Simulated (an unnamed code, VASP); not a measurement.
One calculation of FeCo4, two programs

```xyz
5
Lattice="-2.7980 2.7980 1.7730 2.7980 -2.7980 1.7730 2.7980 2.7980 -1.7730" Properties=species:S:1:pos:R:3 pbc="T T T"
Fe    0.0000    0.0000    0.0000
Co   -0.5415    1.6912    1.7730
Co    3.3394    1.1068    0.0000
Co    1.6912    0.5415    1.7730
Co    1.1068    2.2565    0.0000
```

Alike in both runs: functional PBE; k mesh 12 × 12 × 12; occupations gaussian, width 0.1 eV; collinear spin.

The unnamed code relaxed the structure, and its values are those at the end. VASP's run is a single point on that final structure, the one shown.

|  | VASP | unnamed code |
| --- | --- | --- |
| version | VASP 6.6.1 | unnamed code |
| potentials or method | VASP PAW PBE potentials, release 64 (Fe, Co) | scalar-relativistic, plane waves, PAW |
| plane-wave cutoff (eV) | 520 | 420 |
| valence electrons in the cell | 44 | 84 |

VASP gave:

| Property | Result |
| --- | --- |
| gap on the k mesh at the Fermi level (eV) | none |
| pressure (GPa) | -0.6 |
| rms of the force components (eV/Å) | 0.006 |
| net moment per atom (μB) | 1.83 |
| size of the moment on the site where the two differ most (μB) | 1.65 |

Which values does the unnamed code return?

gap on the k mesh at the Fermi level (eV): none; pressure (GPa): 0.0; rms of the force components (eV/Å): 0.001; net moment per atom (μB): 1.83; size of the moment on the site where the two differ most (μB): 1.72.

Site moments also hang on the region over which each program counts them. A gap of «none» marks a metal or a gap that the smearing closes. VASP's potentials hold 44 valence electrons a cell and the unnamed code's 84, so a difference there can come from the potentials and not from the codes.

How long it took:

- unnamed code: 57 s of wall time on 4 threads of an Intel Xeon 6975P-C (Granite Rapids), started by `dft run input.yaml --threads 4 --pin off --max-ram 8192MiB --backend cpu --events-out ev --progress --plain --runs-dir out`.

Each time is that of a single run on a shared host, so it is rough. The unnamed code's time covers its whole relaxation, of 2 steps. The unnamed code was a development build. These times show the scale of the cost.
